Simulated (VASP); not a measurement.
Hg, 3 atoms in the cell. It takes space group P6/mmm (No. 191, hexagonal). Conventional cell: a = 5.167 Å, b = 5.167 Å, c = 2.945 Å, α = 90.00°, β = 90.00°, γ = 120.00°. Within 3.9 Å of Hg (site symmetry 6/mmm) lie 14 Hg at 2.94 to 3.33 Å. Within 3.9 Å of Hg (site symmetry -6m2) lie 11 Hg at 2.94 to 3.33 Å. 

| Quantity | Value |
| --- | --- |
| Program | VASP 6.6.1 |
| Task | single point |
| Functional | LDA |
| Potentials or basis | VASP PAW LDA potentials, release 64 (Hg) |
| Cutoff | 520 eV |
| k mesh | 9 × 9 × 14 |
| Occupations | fermi-dirac, width 0.1 eV |
| Spin | no spin polarisation |
| Dipole correction | no |
| Further INCAR settings | ALGO = Normal; EDIFF = 1e-06; NBANDS = 25 |

Potentials or basis: VASP PAW LDA potentials, release 64 (Hg).

The run is started by

```sh
$ cat potpaw_LDA.64/Hg/POTCAR > POTCAR
$ mpirun -np 1 vasp_std > vasp.out
```

Hardware: 1 thread of Intel(R) Xeon(R) 6975P-C (Granite Rapids) (shared host).

Q: How long does it take, and how much memory?

A: Wall time 39 s on 1 thread of Intel(R) Xeon(R) 6975P-C (Granite Rapids), with other jobs on the host, peak memory 0.24 GiB. Counts: scf iterations 11, k points 96.
